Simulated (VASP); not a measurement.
Wanted: the native input for a VASP 6.6.1 run.

* Task: single point
* Functional: PBE
* Potentials or basis: VASP PAW PBE potentials, release 64 (Cs_sv, Cl)
* Cutoff: 500 eV
* k mesh: 6 × 6 × 6
* Occupations: fermi-dirac, width 0.02 eV
* Spin: no spin polarisation
* Dipole correction: no
* Further INCAR settings: ALGO = Normal; EDIFF = 1e-06; NBANDS = 15

The structure of CsCl lies in POSCAR:

```
CsCl
1.0
    0.0000000000      3.5020953315      3.5020953315
    3.5742384953      0.0000000000      3.5020953315
    3.5742384953      3.5020953315      0.0000000000
Cs Cl
1 1
Direct
    0.0000000000      0.0000000000      0.0000000000
    0.5000000000      0.5000000000      0.5000000000
```

This cell differs from its parent crystal: uniaxial x strain +2.1%.

These files were run (other wordings do the same):

INCAR

```
ALGO = Normal ; EDIFF = 1E-6
ENCUT = 500 ; GGA = PE
GGA_COMPAT = F ; ISIF = 2
ISMEAR = -1 ; LASPH = T
LCHARG = F ; LREAL = F
LWAVE = F ; NBANDS = 15
NELM = 120 ; PREC = Accurate
SIGMA = 0.02
```

KPOINTS

```
k-points
0
Gamma
  6 6 6
```

Potentials or basis: VASP PAW PBE potentials, release 64 (Cs_sv, Cl).

The run is started by

```sh
$ cat potpaw_PBE.64/Cs_sv/POTCAR potpaw_PBE.64/Cl/POTCAR > POTCAR
$ mpirun -np 1 vasp_std > vasp.out
```

Results of the run:

```json
{"Pressure": "0.2 GPa", "Band gap on the k mesh": "4.84 eV (least direct gap 4.86 eV)"}
```

Caveat: the cell differs from its parent crystal (uniaxial x strain +2.1%); spin-orbit coupling is left out, which moves the levels of the heavy elements.

Run time: 28 s on 1 thread of Intel(R) Xeon(R) Platinum 8259CL CPU @ 2.50GHz (Skylake/Cascade Lake), on a shared host, peak memory 0.21 GiB.
